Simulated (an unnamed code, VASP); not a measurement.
**Two plane-wave programs on InSb3**

INCAR

```
PREC = Accurate
ENCUT = 520
EDIFF = 1E-6
ISMEAR = 0
SIGMA = 0.15
LREAL = F
LASPH = T
NELM = 80
ALGO = Normal
ISIF = 2
LWAVE = F
LCHARG = T
GGA = PS
LELF = T
LVHAR = T
NBANDS = 22
```

KPOINTS

```
Automatic mesh
0
Gamma
  10 10 10
```

The input POSCAR:

```
InSb3
1.0
    4.7282366893      0.0000000000      0.0000000000
    0.0000000000      4.7282366893      0.0000000000
    0.0000000000      0.0000000000      4.7282366893
In Sb
1 3
Direct
    0.0336487017      0.0336487017      0.0000000000
    0.5000000000      0.0000000000      0.5000000000
    0.0000000000      0.5000000000      0.5000000000
    0.5000000000      0.5000000000      0.0000000000
```

Input for the unnamed code:

```yaml
crystal:
  lattice:
    - [4.7282366893, 0.0, 0.0]
    - [0.0, 4.7282366893, 0.0]
    - [0.0, 0.0, 4.7282366893]
  atoms:
    - { symbol: In, position: [0.0336487017, 0.0336487017, 0.0] }
    - { symbol: Sb, position: [0.5, 0.0, 0.5] }
    - { symbol: Sb, position: [0.0, 0.5, 0.5] }
    - { symbol: Sb, position: [0.5, 0.5, 0.0] }
basis:
  ecutwfc: 420
kpoints:
  mp_grid: { grid: [10, 10, 10] }
hamiltonian:
  xc: pbesol
scf:
  occupations: { method: gaussian, width: 0.15 }
output:
  forces: true
  stress: true
  eigenvalues: true
  write_density: true
  write_potential: true
  elf: true
  volumetric_format: npy
```

Change from the starting cell: all In atoms moved +0.225 Å, as atom 1 along Cartesian [1 1 0].

Alike in both runs: task single point; functional PBEsol; k mesh 10 × 10 × 10; occupations gaussian, width 0.15 eV; no spin polarisation.

|  | VASP | unnamed code |
| --- | --- | --- |
| version | VASP 6.6.1 | unnamed code |
| potentials or method | VASP PAW PBE potentials, release 64 (In_d, Sb) | scalar-relativistic, plane waves, PAW |
| plane-wave cutoff (eV) | 520 | 420 |
| valence electrons in the cell | 28 | 58 |

The unnamed code gave:

```
gap on the k mesh at the Fermi level (eV)                     : none
pressure (GPa)                                                : 0.3
traceless stress, the component that is largest in VASP (GPa) : 0.21
rms of the force components (eV/Å)                            : 0.175
```

Question: Estimate VASP's values.

Answer: gap on the k mesh at the Fermi level (eV): none; pressure (GPa): 0.3; traceless stress, the component that is largest in VASP (GPa): 0.21; rms of the force components (eV/Å): 0.176.

VASP's potentials were made for PBE, not for PBEsol. Atom by atom the forces differ by 0.002 eV/Å (rms over components). A gap of «none» marks a metal or a gap that the smearing closes. VASP's potentials hold 28 valence electrons a cell and the unnamed code's 58, so a difference there can come from the potentials and not from the codes.

Neither program's run includes spin-orbit coupling.

Run times:

|  | unnamed code | VASP |
| --- | --- | --- |
| wall time | 136 s | not given |
| run on | 1 thread | 1 core |
| processor | Intel Xeon at 2.5 GHz (Skylake/Cascade Lake) | AMD EPYC 9R45 (Zen 5) |
| launch command | `dft run input.yaml --threads 1 --pin off --max-ram 2560MiB --backend cpu --events-out ev --progress --plain --runs-dir out` | `mpirun -np 1 vasp_std > vasp.out` |

Each time is that of a single run on a host shared with other jobs, which can slow it. A run may also have computed things that aren't shown. The unnamed code was a development build. These times show the scale of the cost.
